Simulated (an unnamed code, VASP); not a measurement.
# Ca4As3: VASP beside the unnamed code

INCAR

```
PREC = Accurate
ENCUT = 600
EDIFF = 1E-6
ISMEAR = 0
SIGMA = 0.1
LREAL = F
LASPH = T
NELM = 100
ALGO = Normal
ISIF = 3
LWAVE = F
LCHARG = F
GGA = PE
IBRION = 2
NSW = 100
EDIFFG = -0.01
```

KPOINTS

```
Automatic mesh
0
Gamma
  6 6 6
```

POSCAR

```
Ca4As3
1.0
    6.2888195650      0.0000000000      0.0000000000
   -3.1444097825      5.4462775031      0.0000000000
    0.0000000000      0.0000000000      7.5255779898
Ca As
4 3
Direct
    0.3333333333      0.6666666667      0.7587165457
    0.3333333333      0.6666666667      0.2412834543
    0.6666666667      0.3333333333      0.2412834543
    0.6666666667      0.3333333333      0.7587165457
    0.7362157600      0.0000000000      0.0000000000
    0.0000000000      0.7362157600      0.0000000000
    0.2637842400      0.2637842400      0.0000000000
```

Input for the unnamed code:

```yaml
crystal:
  lattice:
    - [6.288819565, 0.0, 0.0]
    - [-3.1444097825, 5.4462775031, 0.0]
    - [0.0, 0.0, 7.5255779898]
  atoms:
    - { symbol: Ca, position: [0.3333333333, 0.6666666667, 0.7587165457] }
    - { symbol: Ca, position: [0.3333333333, 0.6666666667, 0.2412834543] }
    - { symbol: Ca, position: [0.6666666667, 0.3333333333, 0.2412834543] }
    - { symbol: Ca, position: [0.6666666667, 0.3333333333, 0.7587165457] }
    - { symbol: As, position: [0.73621576, 0.0, 0.0] }
    - { symbol: As, position: [0.0, 0.73621576, 0.0] }
    - { symbol: As, position: [0.26378424, 0.26378424, 0.0] }
basis:
  ecutwfc: 420
kpoints:
  mp_grid: { grid: [6, 6, 6] }
hamiltonian:
  xc: pbe
scf:
  occupations: { method: gaussian, width: 0.1 }
output:
  forces: true
  stress: true
  eigenvalues: true
relax:
  adjacent_minimum: "off"
  f_tol: 0.01
  max_steps: 80
  cell: { stress_tol: 0.05 }
```

Alike in both runs: task relaxation of cell and atoms; functional PBE; k mesh 6 × 6 × 6; occupations gaussian, width 0.1 eV; no spin polarisation.

|  | VASP | unnamed code |
| --- | --- | --- |
| version | VASP 6.6.1 | unnamed code |
| potentials or method | VASP PAW PBE potentials, release 64 (Ca_sv, As) | scalar-relativistic, plane waves, PAW |
| plane-wave cutoff (eV) | 600 | 420 |
| valence electrons in the cell | 55 | 85 |

```csv
,VASP,unnamed code,unnamed code less VASP
"gap on the k mesh at the Fermi level, each at its own relaxed structure (eV)",none,none,-
relaxed volume (Å³/atom),37.00,36.93,-0.073
relaxed length of the cell vector where the two differ most in proportion (Å),7.554,7.534,-0.0207
```

A gap of «none» marks a metal or a gap that the smearing closes. VASP's potentials hold 55 valence electrons a cell and the unnamed code's 85, so a difference there can come from the potentials and not from the codes.

Cost of the runs:

|  | VASP | unnamed code |
| --- | --- | --- |
| wall time | not given | 5.7 min |
| run on | 1 core | 1 thread |
| processor | Intel Xeon 6975P-C (Granite Rapids) | Intel Xeon at 2.5 GHz (Skylake/Cascade Lake) |
| launch command | `mpirun -np 1 vasp_std > vasp.out` | `dft run input.yaml --threads 1 --pin off --max-ram 2560MiB --backend cpu --events-out ev --progress --plain --runs-dir out` |

Each time is that of a single run on a shared host, so it is rough. The unnamed code's time covers its whole relaxation, of 6 steps. The unnamed code was a development build.
